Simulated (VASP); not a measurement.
# LiF (P1) in VASP: further runs, part 2 of 2

VASP 6.6.1. The steps go on from the part before.

## 3. Single point, PBE

INCAR

```
SYSTEM = LiF
PREC = Accurate
ENCUT = 750
EDIFF = 1E-6
ISMEAR = 0
SIGMA = 0.01
LREAL = .False.
LASPH = .True.
NELM = 120
ALGO = Normal
ISIF = 2
LWAVE = .False.
LCHARG = .True.
GGA = PE
LELF = .True.
LVHAR = .True.
NBANDS = 12
GGA_COMPAT = .False.
```

KPOINTS

```
regular mesh
0
Gamma
  3 3 3
  0 0 0
```

POSCAR

```
LiF
1.0
    0.0000000000      2.0130000000      2.0130000000
    2.0130000000      0.0000000000      2.0130000000
    2.0130000000      2.0130000000      0.0000000000
Li F
1 1
Direct
    0.0000000000      0.0000000000      0.0000000000
    0.5923831300      0.5074870100      0.4124085200
```

Potentials or basis: VASP PAW PBE potentials, release 64 (Li_sv, F).

Run with:

```bash
> cat potpaw_PBE.64/Li_sv/POTCAR potpaw_PBE.64/F/POTCAR > POTCAR
> mpirun -np 1 vasp_std > vasp.out
```

It took 4.9 s on 1 thread of AMD EPYC 7R13 (Zen 3), shared host; peak memory 0.11 GiB.

The run converged. Its results:

| Quantity | Value |
| --- | --- |
| Free energy | -9.5630 eV |
| Pressure | 4.8 GPa |
| Largest force | 0.502 eV/Å |
| Band gap on the k mesh | 8.97 eV |

Forces in eV/Å, atoms in the order of the input:
```
Li  -0.273  0.010  0.421
F    0.273 -0.010 -0.421
```

Stress tensor (GPa, compression positive):
```
 5.30  0.02  0.76
 0.02  1.39 -0.04
 0.76 -0.04  7.73
```

Levels at points of the mesh, in eV from the valence-band top:
| k point | band 2 | band 3 | band 4 | band 5 | band 6 | band 7 | band 8 | band 9 |
| --- | --- | --- | --- | --- | --- | --- | --- | --- |
| (0.00, 0.00, 0.00) | -20.00 | -0.13 | -0.01 | 0.00 | 8.97 | 22.63 | 22.78 | 24.15 |

Caveat: the k points lie up to 0.90 Å⁻¹ apart.

## 4. Single point, PBE

INCAR

```
  ALGO = Normal
  EDIFF = 1E-6
  ENCUT = 750
  GGA = PE
  GGA_COMPAT = False
  ISIF = 2
  ISMEAR = 0
  LASPH = True
  LCHARG = True
  LELF = True
  LREAL = False
  LVHAR = True
  LWAVE = False
  NBANDS = 12
  NELM = 120
  PREC = Accurate
  SIGMA = 0.01
```

KPOINTS

```
k-points
0
Gamma
  3 3 3
```

POSCAR is that of step 3.

Potentials or basis: VASP PAW PBE potentials, release 64 (Li_sv, F).

Run with:

```bash
> cat potpaw_PBE.64/Li_sv/POTCAR potpaw_PBE.64/F/POTCAR > POTCAR
> mpirun -np 1 vasp_std > vasp.out
```

OUTCAR:

```text
EDIFF = 1E-6
   ENCUT = 750
   GGA = PE
   ISIF = 2
   ISMEAR = 0
   LASPH = True
   LREAL = False
   NELM = 120
   PREC = Accurate

 ion  position               nearest neighbor table
   1  0.000  0.000  0.000-   2 1.82   2 1.86   2 2.02   2 2.04   2 2.18   2 2.22
   2  0.592  0.507  0.412-   1 1.82   1 1.86   1 2.02   1 2.04   1 2.18   1 2.22

  LATTYP: Found a face centered cubic cell.
 ALAT       =     4.0260000000

  Lattice vectors:

 A1 = (   0.0000000000,   2.0130000000,   2.0130000000)
 A2 = (   2.0130000000,   0.0000000000,   2.0130000000)
 A3 = (   2.0130000000,   2.0130000000,   0.0000000000)

Analysis of symmetry for initial positions (statically):
=====================================================================
 Subroutine PRICEL returns:
 Original cell was already a primitive cell.

 Routine SETGRP: Setting up the symmetry group for a
 face centered cubic supercell.

 Subroutine GETGRP returns: Found  1 space group operations
 (whereof  1 operations were pure point group operations)
 out of a pool of 48 trial point group operations.

The static configuration has the point symmetry C_1 .

Analysis of symmetry for dynamics (positions and initial velocities):
[... 162 lines left out ...]
      5      -0.9950      2.00000
      6       7.9748      0.00000
      7      21.6361      0.00000
      8      21.7858      0.00000
      9      23.1555      0.00000
     10      23.3496      0.00000
     11      24.9363      0.00000
     12      25.0768      0.00000
[... 181 lines left out ...]
 k-point    14 :       0.3333   -0.3333   -0.3333
  band No.  band energies     occupation
      1     -41.8055      2.00000
      2     -20.4085      2.00000
      3      -3.2140      2.00000
      4      -2.7594      2.00000
      5      -1.6154      2.00000
      6      12.5490      0.00000
      7      14.0157      0.00000
      8      17.2089      0.00000
      9      19.4822      0.00000
     10      24.6346      0.00000
     11      30.8101      0.00000
     12      31.8924      0.00000

------------------------ aborting loop because EDIFF is reached ----------------------------------------

  FORCE on cell =-STRESS in cart. coord.  units (eV):
  Direction    XX          YY          ZZ          XY          YZ          ZX
  --------------------------------------------------------------------------------------
  -------------------------------------------------------------------------------------
  Total        0.5396001      0.1410949      0.7868864      0.0023119     -0.0035695      0.0775871
  in kB       52.9933414     13.8567257     77.2789673      0.2270500     -0.3505570      7.6197161
  external PRESSURE =      48.0430115 kB  Pullay stress =       0.0000000 kB

 VOLUME and BASIS-vectors are now :
 -----------------------------------------------------------------------------
  energy-cutoff  :      750.00
  volume of cell :       16.31
      direct lattice vectors                 reciprocal lattice vectors
     0.000000000  2.013000000  2.013000000    -0.248385494  0.248385494  0.248385494
     2.013000000  0.000000000  2.013000000     0.248385494 -0.248385494  0.248385494
     2.013000000  2.013000000  0.000000000     0.248385494  0.248385494 -0.248385494

 POSITION                                       TOTAL-FORCE (eV/Angst)
 -----------------------------------------------------------------------------------
      0.00000      0.00000      0.00000        -0.272663      0.009908      0.421099
      1.85175      2.02265      2.21404         0.272663     -0.009908     -0.421099
 -----------------------------------------------------------------------------------
    total drift:                                0.000365      0.000075     -0.000324

  FREE ENERGIE OF THE ION-ELECTRON SYSTEM (eV)
  ---------------------------------------------------
  free  energy   TOTEN  =        -9.5630112715 eV

  energy  without entropy=       -9.5630112715  energy(sigma->0) =       -9.56301127
```

stdout:

```text
POSCAR found type information on POSCAR LiF
 POSCAR found :  2 types and       2 ions
 scaLAPACK will be used
 LDA part: xc-table for (Slater+PW92), standard interpolation
 POSCAR, INCAR and KPOINTS ok, starting setup
 FFT: planning ... GRIDC
 FFT: planning ... GRID_SOFT
 FFT: planning ... GRID
 WAVECAR not read
 entering main loop
```

Run time: 5 s. Hardware: 1 thread of AMD EPYC 7R13 (Zen 3), shared host; peak memory 0.11 GiB.

Results:

- Free energy: -9.5630 eV
- Pressure: 4.8 GPa
- Largest force: 0.502 eV/Å
- Band gap on the k mesh: 8.97 eV

Forces on the atoms (eV/Å):
```
Li  -0.273  0.010  0.421
F    0.273 -0.010 -0.421
```

Caveat: the k points lie up to 0.90 Å⁻¹ apart.
